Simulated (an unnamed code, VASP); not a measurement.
**One calculation of Pt, two programs**

Contents of POSCAR:

```
Pt
1.0
    2.7789487024      0.0000000000      0.0000000000
   -1.3894743512      2.4066401720      0.0000000000
    0.0000000000      0.0000000000      4.8238709117
Pt
2
Direct
    0.3333333333      0.6666666667      0.2500000000
    0.6666666667      0.3333333333      0.7500000000
```

Contents of INCAR.step1:

```
SYSTEM = Pt
  ALGO = Normal
  EDIFF = 1E-5
  ENCUT = 520
  GGA = PE
  ISIF = 2
  ISMEAR = -1
  LASPH = .TRUE.
  LCHARG = .FALSE.
  LREAL = .FALSE.
  LWAVE = .TRUE.
  NBANDS = 17
  NELM = 100
  PREC = Accurate
  SIGMA = 0.05
```

The input INCAR.step2:

```
SYSTEM = Pt
  ALGO = Normal
  EDIFF = 1E-6
  ENCUT = 520
  GGA = PE
  HFSCREEN = 0.2079
  ISIF = 2
  ISMEAR = -1
  ISTART = 1
  LASPH = .TRUE.
  LCHARG = .FALSE.
  LHFCALC = .TRUE.
  LREAL = .FALSE.
  LWAVE = .FALSE.
  NBANDS = 17
  NELM = 100
  PREC = Accurate
  PRECFOCK = Normal
  SIGMA = 0.05
```

The input KPOINTS:

```
k-points
0
G
  6 6 4
  0 0 0
```

The input input:

```
crystal:
  lattice:
    - [2.7789487024, 0.0, 0.0]
    - [-1.3894743512, 2.406640172, 0.0]
    - [0.0, 0.0, 4.8238709117]
  atoms:
    - { symbol: Pt, position: [0.3333333333, 0.6666666667, 0.25] }
    - { symbol: Pt, position: [0.6666666667, 0.3333333333, 0.75] }
hamiltonian:
  xc: hse06
  pseudopotentials: { kind: paw }
kpoints:
  mp_grid: { grid: [6, 6, 4] }
scf:
  occupations: { method: fermi_dirac, width: 0.05 }
output:
  forces: true
  stress: true
  eigenvalues: true
```

Alike in both runs: task single point; functional HSE06; k mesh 6 × 6 × 4; occupations fermi-dirac, width 0.05 eV; no spin polarisation.

|  | VASP | unnamed code |
| --- | --- | --- |
| version | VASP 6.6.1 | unnamed code |
| potentials or method | VASP PAW PBE potentials, release 64 (Pt) | unnamed-code PAW |
| plane-wave cutoff (eV) | 520 | 420 |
| valence electrons in the cell | 20 | 36 |

The unnamed code gave:

| Quantity | Value |
| --- | --- |
| gap on the k mesh at the Fermi level (eV) | none |
| pressure (GPa) | -13.9 |
| traceless stress, the component that is largest in VASP (GPa) | 0.48 |

Problem. Estimate VASP's values.

Solution. gap on the k mesh at the Fermi level (eV): none; pressure (GPa): -13.6; traceless stress, the component that is largest in VASP (GPa): 0.43.

A gap of «none» marks a metal or a gap that the smearing closes. With one functional, cell and mesh, what is left measures potentials, basis and numerics. VASP's potentials hold 20 valence electrons a cell and the unnamed code's 36, so a difference there can come from the potentials and not from the codes.

The k mesh is coarse, so the values compare programs but aren't converged. Spin-orbit coupling is off throughout.

How long it took:

- unnamed code: 10 s of wall time on 1 NVIDIA H100 GPU, with 2 threads of an AMD EPYC 7R13 (Zen 3).

Each run was timed once on a shared host, so it is rough. A run may also have computed things that aren't shown. The unnamed code was a development build. These times show the scale of the cost.
